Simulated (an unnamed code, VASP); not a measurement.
One calculation of TaN, two programs

```
Ta N
1.0
     3.06884    0.00000    0.00000
     0.00000    3.06884    0.00000
     0.00000    0.00000   24.68000
Ta N
5 5
Direct
  0.00000 0.00000 0.32467
  0.50000 0.50000 0.40611
  0.00000 0.00000 0.50000
  0.50000 0.50000 0.59389
  0.00000 0.00000 0.67533
  0.50000 0.50000 0.31053
  0.00000 0.00000 0.41048
  0.50000 0.50000 0.50000
  0.00000 0.00000 0.58952
  0.50000 0.50000 0.68947
```

Alike in both runs: functional PBE; k mesh 12 × 12 × 1; occupations gaussian, width 0.05 eV; no spin polarisation.

The unnamed code relaxed the structure, and its values are those at the end. VASP's run is a single point on that final structure, the one shown.

```csv
,VASP,unnamed code
version,VASP 6.6.1,unnamed code
potentials or method,"VASP PAW PBE potentials, release 64 (Ta_pv, N)","scalar-relativistic, plane waves, PAW"
plane-wave cutoff (eV),520,420
valence electrons in the cell,80,90
```

```csv
,VASP,unnamed code,unnamed code less VASP
gap on the k mesh at the Fermi level (eV),none,none,-
rms of the force components (eV/Å),0.011,0.002,-0.0083
```

A gap of «none» marks a metal or a gap that the smearing closes. With one functional, cell and mesh, what is left measures potentials, basis and numerics. VASP's potentials hold 80 valence electrons a cell and the unnamed code's 90, so a difference there can come from the potentials and not from the codes. The unnamed code's warnings: xc potential rough in thin density.

Spin-orbit coupling is off throughout.

Run times:

- unnamed code: 70 s of wall time on 4 threads of an Intel Xeon at 2.7 GHz, started by `dft run input.yaml --threads 4 --pin off --max-ram 11776MiB --backend cpu --events-out ev --progress --plain --runs-dir out`.

Each run was timed once on a host shared with other jobs, which can slow it. The unnamed code's time covers its whole relaxation, of 6 steps. The unnamed code was a development build.
